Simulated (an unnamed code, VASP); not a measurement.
# PbO in VASP and in the unnamed code

```
Pb O
1.0
     4.07376    0.00000    0.00000
     0.00000    3.87504    0.00000
     0.00000    0.00000    5.02200
Pb O
2 2
Direct
  0.00000 0.50000 0.23510
  0.50000 0.00000 0.76490
  0.00000 0.00000 0.00000
  0.50000 0.50000 0.00000
```

Change from the starting cell: strain +0.0250 x Voigt [1, -1, 0, 0, 0, 0], atoms carried along.

Alike in both runs: task single point; functional PBE; k mesh 8 × 8 × 6; occupations gaussian, width 0.05 eV; no spin polarisation.

|  | VASP | unnamed code |
| --- | --- | --- |
| version | VASP 6.6.1 | unnamed code |
| potentials or method | VASP PAW PBE potentials, release 64 (Pb_d, O) | scalar-relativistic, plane waves, PAW |
| plane-wave cutoff (eV) | 520 | 420 |
| valence electrons in the cell | 40 | 40 |

The unnamed code gave:

| Quantity | Value |
| --- | --- |
| gap on the k mesh at the Fermi level (eV) | 1.22 |
| least direct gap on the mesh (eV) | 2.34 |
| pressure (GPa) | 5.1 |
| traceless stress, the component that is largest in VASP (GPa) | 2.25 |
| rms of the force components (eV/Å) | 0.272 |

Q: Which values does VASP return?

A: gap on the k mesh at the Fermi level (eV): 1.23; least direct gap on the mesh (eV): 2.34; pressure (GPa): 5.2; traceless stress, the component that is largest in VASP (GPa): 2.31; rms of the force components (eV/Å): 0.288.

Atom by atom the forces differ by 0.018 eV/Å (rms over components).

Neither program's run includes spin-orbit coupling.

Time and hardware:

- unnamed code: 10 s of wall time on 1 thread of an Arm Neoverse V1, started by `dft run input.yaml --threads 1 --pin off --max-ram 2560MiB --backend cpu --events-out ev --progress --plain --runs-dir out`.

Each time is that of a single run on a shared host, so it is rough. A time includes anything else that the run computed. The unnamed code was a development build. These times show the scale of the cost.
